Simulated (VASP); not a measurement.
# In3GaAs4 (P-4m2) in VASP: relaxation of cell and atoms with PBE

Aim: the relaxation of cell and atoms of In3GaAs4 with PBE.

All numbers are computed with VASP 6.6.1; they aren't measurements. Logs are shortened: lines on timing, memory, paths and dates and some standing lists are left out, and cuts for length are marked.

### 1 The cell of the first run

Symmetry: P-4m2, No. 115, tetragonal system. Conventional cell: a = 4.123 Å, b = 4.123 Å, c = 11.661 Å, α = 90.00°, β = 90.00°, γ = 90.00°. Within 3.3 Å of Ga (site symmetry -4m2) lie 4 As at 2.52 Å. Within 3.3 Å of As (site symmetry 2mm) lie 2 Ga at 2.52 Å and 2 In at 2.52 Å. As (site symmetry 2mm) has 4 In at 2.52 Å within 3.3 Å. In (site symmetry 2mm) has 4 As at 2.52 Å within 3.3 Å. In (site symmetry -4m2) has 4 As at 2.52 Å within 3.3 Å.

### 2 Relaxation of cell and atoms, PBE

Contents of INCAR:

```
SYSTEM = In3GaAs4
PREC = Accurate
ENCUT = 500
EDIFF = 1E-7
ISMEAR = -1
SIGMA = 0.02
LREAL = .False.
LASPH = .True.
NELM = 120
ALGO = Normal
ISIF = 3
LWAVE = .False.
LCHARG = .False.
GGA = PE
IBRION = 2
NSW = 80
EDIFFG = -0.005
GGA_COMPAT = .False.
NELMIN = 4
```

Contents of KPOINTS:

```
Automatic mesh
0
Gamma
  6 6 2
  0 0 0
```

Contents of POSCAR:

```
In3GaAs4
1.0
    4.1227770109      0.0000000000      0.0000000000
    0.0000000000      4.1227770109      0.0000000000
    0.0000000000      0.0000000000     11.6609743269
Ga As In
1 4 3
Direct
    0.0000000000      0.0000000000      0.0000000000
    0.0000000000      0.5000000000      0.1250000000
    0.5000000000      0.0000000000      0.3750000000
    0.0000000000      0.5000000000      0.6250000000
    0.5000000000      0.0000000000      0.8750000000
    0.5000000000      0.5000000000      0.2500000000
    0.0000000000      0.0000000000      0.5000000000
    0.5000000000      0.5000000000      0.7500000000
```

Potentials or basis: VASP PAW PBE potentials, release 64 (Ga_d, As, In_d).

The run is started by

```
cat potpaw_PBE.64/Ga_d/POTCAR potpaw_PBE.64/As/POTCAR potpaw_PBE.64/In_d/POTCAR > POTCAR
mpirun -np 1 vasp_std > vasp.out
```

OUTCAR:

```text
SYSTEM = In3GaAs4
   PREC = Accurate
   ENCUT = 500
   EDIFF = 1E-7
   ISMEAR = -1
   LREAL = .False.
   LASPH = .True.
   NELM = 120
   ISIF = 3
   GGA = PE
   IBRION = 2
   NSW = 80
   EDIFFG = -0.005
   NELMIN = 4

 ion  position               nearest neighbor table
   1  0.000  0.000  0.000-   2 2.52   5 2.52   2 2.52   5 2.52
   2  0.000  0.500  0.125-   1 2.52   6 2.52   1 2.52   6 2.52
   3  0.500  0.000  0.375-   6 2.52   7 2.52   6 2.52   7 2.52
   4  0.000  0.500  0.625-   7 2.52   8 2.52   7 2.52   8 2.52
   5  0.500  0.000  0.875-   1 2.52   8 2.52   8 2.52   1 2.52
   6  0.500  0.500  0.250-   2 2.52   3 2.52   3 2.52   2 2.52
   7  0.000  0.000  0.500-   3 2.52   4 2.52   4 2.52   3 2.52
   8  0.500  0.500  0.750-   4 2.52   5 2.52   5 2.52   4 2.52

  LATTYP: Found a simple tetragonal cell.
 ALAT       =     4.1227770109
 C/A-ratio  =     2.8284271247

  Lattice vectors:

 A1 = (   4.1227770109,   0.0000000000,   0.0000000000)
 A2 = (   0.0000000000,   4.1227770109,   0.0000000000)
 A3 = (   0.0000000000,   0.0000000000,  11.6609743269)

Analysis of symmetry for initial positions (statically):
=====================================================================
 Subroutine PRICEL returns:
 Original cell was already a primitive cell.

 Routine SETGRP: Setting up the symmetry group for a
 simple tetragonal supercell.

 Subroutine GETGRP returns: Found  8 space group operations
 (whereof  8 operations were pure point group operations)
 out of a pool of 16 trial point group operations.

The static configuration has the point symmetry D_2d.

Analysis of symmetry for dynamics (positions and initial velocities):
=====================================================================
 Subroutine PRICEL returns:
 Original cell was already a primitive cell.

 Routine SETGRP: Setting up the symmetry group for a
 simple tetragonal supercell.

 Subroutine GETGRP returns: Found  8 space group operations
 (whereof  8 operations were pure point group operations)
 out of a pool of 16 trial point group operations.

The dynamic configuration has the point symmetry D_2d.

 Subroutine INISYM returns: Found  8 space group operations
 (whereof  8 operations are pure point group operations),
 and found     1 'primitive' translations

----------------------------------------------------------------------------------------

                                     Primitive cell

  volume of cell :     198.2050

  direct lattice vectors                    reciprocal lattice vectors
     4.122777011  0.000000000  0.000000000     0.242554957  0.000000000  0.000000000
     0.000000000  4.122777011  0.000000000     0.000000000  0.242554957  0.000000000
     0.000000000  0.000000000 11.660974327     0.000000000  0.000000000  0.085756127

  length of vectors
     4.122777011  4.122777011 11.660974327     0.242554957  0.242554957  0.085756127

  position of ions in fractional coordinates (direct lattice)
     0.000000000  0.000000000  0.000000000
     0.000000000  0.500000000  0.125000000
     0.500000000  0.000000000  0.375000000
     0.000000000  0.500000000  0.625000000
     0.500000000  0.000000000  0.875000000
     0.500000000  0.500000000  0.250000000
     0.000000000  0.000000000  0.500000000
     0.500000000  0.500000000  0.750000000

  ion indices of the primitive-cell ions
   primitive index   ion index
                 1           1
                 2           2
                 3           3
                 4           4
                 5           5
                 6           6
                 7           7
                 8           8

----------------------------------------------------------------------------------------

 KPOINTS: Automatic mesh

Automatic generation of k-mesh.
 Grid dimensions read from file:
 generate k-points for:    6    6    2

 Generating k-lattice:

  Cartesian coordinates                     Fractional coordinates (reciprocal lattice)
     0.040425826  0.000000000  0.000000000     0.166666667  0.000000000  0.000000000
     0.000000000  0.040425826  0.000000000     0.000000000  0.166666667  0.000000000
     0.000000000  0.000000000  0.042878064     0.000000000  0.000000000  0.500000000

  Length of vectors
     0.040425826  0.040425826  0.042878064

  Shift w.r.t. Gamma in fractional coordinates (k-lattice)
     0.000000000  0.000000000  0.000000000

 Subroutine IBZKPT returns following result:
 ===========================================

 Found     20 irreducible k-points:

 Following reciprocal coordinates:
            Coordinates               Weight
  0.000000  0.000000  0.000000      1.000000
  0.166667  0.000000  0.000000      4.000000
  0.333333  0.000000  0.000000      4.000000
  0.500000  0.000000  0.000000      2.000000
  0.166667  0.166667  0.000000      4.000000
  0.333333  0.166667  0.000000      8.000000
[... 12 lines left out ...]
  0.500000  0.333333  0.500000      4.000000
  0.500000  0.500000  0.500000      1.000000
   k-points           NKPTS =     20   k-points in BZ     NKDIM =     20   number of bands    NBANDS=     43
   number of dos      NEDOS =    301   number of ions     NIONS =      8
   total plane-waves  NPLWV =  81000
   dimension x,y,z NGX =    30 NGY =   30 NGZ =   90
   dimension x,y,z NGXF=    60 NGYF=   60 NGZF=  180
   ions per type =               1   4   3
   NGX,Y,Z   is equivalent  to a cutoff of  12.10, 12.10, 12.83 a.u.
   NGXF,Y,Z  is equivalent  to a cutoff of  24.19, 24.19, 25.66 a.u.
 SYSTEM =  In3GaAs4
   PREC   = accura    normal or accurate (medium, high low for compatibility)
   ISTART =      0    job   : 0-new  1-cont  2-samecut
   ICHARG =      2    charge: 1-file 2-atom 10-const
   ISPIN  =      1    spin polarized calculation?
   LNONCOLLINEAR =      F non collinear calculations
   LSORBIT =      F    spin-orbit coupling
   LASPH  =      T    aspherical Exc in radial PAW
   ENCUT  =  500.0 eV  36.75 Ry    6.06 a.u.   7.52  7.52 21.26*2*pi/ulx,y,z
   NELM   =    120;   NELMIN=  4; NELMDL= -5     # of ELM steps
   EDIFF  = 0.1E-06   stopping-criterion for ELM
   LREAL  =      F    real-space projection
   EDIFFG = -.5E-02   stopping-criterion for IOM
   NSW    =     80    number of steps for IOM
   IBRION =      2    ionic relax: 0-MD 1-quasi-New 2-CG
   NFREE  =      1    steps in history (QN), initial steepest desc. (CG)
   ISIF   =      3    stress and relaxation
   ISYM   =      2    0-nonsym 1-usesym 2-fastsym
   POTIM  = 0.5000    time-step for ionic-motion
   TEBEG  =    0.0;   TEEND  =   0.0 temperature during run
   PSTRESS=    0.0 pullay stress
   NELECT =      72.0000    total number of electrons
   NUPDOWN=      -1.0000    fix difference up-down
   EMIN   =  10.00;   EMAX   =-10.00  energy-range for DOS
   EFERMI =   0.00;   METHOD = LEGACY
   ISMEAR =    -1;   SIGMA  =   0.02  broadening in eV -4-tet -1-fermi 0-gaus
   EFERMI_NEDOS =   21; number of points for ismear=-14 and -15
   IALGO  =     38    algorithm
   IMIX   =      4    mixing-type and parameters
     AMIX     =   0.40;   BMIX     =  1.00
     AMIX_MAG =   1.60;   BMIX_MAG =  1.00
  volume/ion in A,a.u.               =      24.78       167.19
  Fermi-wavevector in a.u.,A,eV,Ry     =   1.168102  2.207393 18.564641  1.364463
  Thomas-Fermi vector in A             =   2.304593
   LORBIT       =      0    0 simple, 1 ext, 2 COOP (PROOUT), +10 PAW based schemes
   GGA     = PE    functional components
   LHFCALC =     F    Hartree Fock is set to
   AEXX    =    0.0000 exact exchange contribution
   IVDW    =     0    specifies the selected vdW correction
   LEPSILON=     F    determine dielectric tensor
   LRPA    =     F    only Hartree local field effects (RPA)
 conjugate gradient relaxation of ions
 non-spin polarized calculation
  energy-cutoff  :      500.00
  volume of cell :      198.20
 maximum number of plane-waves:      5075
   NGX = 15   NGY = 15   NGZ = 43

--------------------------------------- Ionic step        1  -------------------------------------------

 number of electron      71.9999952 magnetization

 Free energy of the ion-electron system (eV)
  ---------------------------------------------------
  ext. energy  EPLUGINS =         0.00000000
  ---------------------------------------------------
  free energy    TOTEN  =       -30.36835679 eV

  energy without entropy =      -30.36830465  energy(sigma->0) =      -30.36833072

 E-fermi :   5.1736     XC(G=0):  -9.4806

 val. band max:        5.0547033110   @ k =   0.0000   0.0000   0.0000
 cond. band min:       5.2720221119   @ k =   0.0000   0.0000   0.0000
 fundamental gap:      0.2173188009
 Fermi energy:         5.1735910797

 k-point     1 :       0.0000    0.0000    0.0000
  band No.  band energies     occupation
      1      -9.8402      2.00000
      2      -9.7838      2.00000
      3      -9.7447      2.00000
      4      -9.7447      2.00000
      5      -9.7244      2.00000
      6      -9.7090      2.00000
[... 1028 lines left out ...]
  FREE ENERGIE OF THE ION-ELECTRON SYSTEM (eV)
  ---------------------------------------------------
  free  energy   TOTEN  =       -31.1919443235 eV

  energy  without entropy=      -31.1908308732  energy(sigma->0) =      -31.19138760

[... ionic steps 4 to 14 ...]

--------------------------------------- Ionic step       15  -------------------------------------------

 number of electron      72.0000056 magnetization

------------------------ aborting loop because EDIFF is reached ----------------------------------------

  FORCE on cell =-STRESS in cart. coord.  units (eV):
  Direction    XX          YY          ZZ          XY          YZ          ZX
  --------------------------------------------------------------------------------------
  -------------------------------------------------------------------------------------
  Total        0.0274766      0.0274766      0.0300606      0.0000000      0.0000000      0.0000000
  in kB        0.1956554      0.1956554      0.2140559      0.0000000      0.0000000      0.0000000
  external PRESSURE =       0.2017889 kB  Pullay stress =       0.0000000 kB
[... 69 lines left out ...]
  energy  without entropy=      -31.2845323235  energy(sigma->0) =      -31.28499099

--------------------------------------- Ionic step       17  -------------------------------------------

 number of electron      72.0000056 magnetization

 Free energy of the ion-electron system (eV)
  ---------------------------------------------------
  ext. energy  EPLUGINS =         0.00000000
  ---------------------------------------------------
  free energy    TOTEN  =       -31.28545138 eV

  energy without entropy =      -31.28453374  energy(sigma->0) =      -31.28499256

 E-fermi :   3.7965     XC(G=0):  -8.9228

 val. band max:        3.7945876618   @ k =   0.0000   0.0000   0.0000
 cond. band min:       4.3823668391   @ k =   0.5000   0.0000   0.0000
 fundamental gap:      0.5877791774
 Fermi energy:         3.7965028801

 k-point     1 :       0.0000    0.0000    0.0000
  band No.  band energies     occupation
      1     -11.0045      2.00000
      2     -10.9639      2.00000
      3     -10.9639      2.00000
      4     -10.9413      2.00000
      5     -10.9009      2.00000
      6     -10.6362      2.00000
[... 944 lines left out ...]
  FREE ENERGIE OF THE ION-ELECTRON SYSTEM (eV)
  ---------------------------------------------------
  free  energy   TOTEN  =       -31.2854513778 eV

  energy  without entropy=      -31.2845337358  energy(sigma->0) =      -31.28499256

 reached required accuracy - stopping structural energy minimisation
```

Wall time 31 min (1 thread of Intel Xeon Platinum 8488C (Sapphire Rapids), shared host); peak memory 0.38 GiB.

What came out:

```
Free energy                           : -31.2855 eV
Relaxed volume                        : 28.14 Å³/atom
Relaxed cell                          : a = 4.298 Å, b = 4.298 Å, c = 12.187 Å, α = 90.00°, β = 90.00°, γ = 90.00°
Space group after relaxing (to 0.1 Å) : P-4m2 (No. 115)
Energy gained by relaxing             : 114.6 meV/atom
Ionic steps                           : 17
Pressure after relaxing               : 0.0 GPa
Largest force after relaxing          : 0.005 eV/Å
Band gap on the k mesh                : zero (filled and empty bands touch)
```

Forces in eV/Å, atoms in the order of the input:
```
Ga   0.000  0.000  0.000
As   0.000  0.000 -0.003
As   0.000  0.000  0.005
As   0.000  0.000 -0.005
As   0.000  0.000  0.003
In   0.000  0.000  0.001
In   0.000  0.000  0.000
In   0.000  0.000 -0.001
```

Step by step:
| step | energy change (eV) | largest force (eV/Å) | pressure (GPa) | volume (Å³) |
| --- | --- | --- | --- | --- |
| 1 | 0.0000 | 1.4839 | 9.33 | 198.20 |
| 2 | -0.6799 | 0.2981 | -3.02 | 242.52 |
| 3 | -0.8236 | 0.5486 | -0.27 | 227.55 |
| 4 | -0.8551 | 0.3832 | -0.17 | 226.71 |
| 5 | -0.8934 | 0.2638 | 0.25 | 224.19 |
| 6 | -0.9090 | 0.1789 | -0.12 | 225.66 |
| 7 | -0.9120 | 0.1513 | -0.35 | 226.64 |
| 8 | -0.9157 | 0.0495 | 0.28 | 223.86 |
| 9 | -0.9165 | 0.0568 | 0.09 | 224.66 |
| 10 | -0.9170 | 0.0131 | -0.02 | 225.19 |
| 11 | -0.9171 | 0.0106 | -0.01 | 225.11 |
| 12 | -0.9171 | 0.0054 | 0.01 | 225.05 |
| 13 | -0.9171 | 0.0054 | 0.01 | 225.02 |
| 14 | -0.9171 | 0.0073 | 0.03 | 224.95 |
| 15 | -0.9171 | 0.0059 | 0.02 | 225.00 |
| 16 | -0.9171 | 0.0052 | 0.01 | 225.07 |
| 17 | -0.9171 | 0.0048 | 0.00 | 225.11 |

Final structure:
```xyz
8
Lattice="4.2978 0.0000 0.0000 0.0000 4.2978 0.0000 0.0000 0.0000 12.1871" Properties=species:S:1:pos:R:3 pbc="T T T"
Ga    0.0000    0.0000    0.0000
As    0.0000    2.1489    1.3591
As    2.1489    0.0000    4.5176
As    0.0000    2.1489    7.6694
As    2.1489    0.0000   10.8280
In    2.1489    2.1489    2.9433
In    0.0000    0.0000    6.0935
In    2.1489    2.1489    9.2437
```

Caveat: semilocal functionals underestimate gaps, so a narrow gap can read as zero; spin-orbit coupling is left out, which moves the levels of the heavy elements.
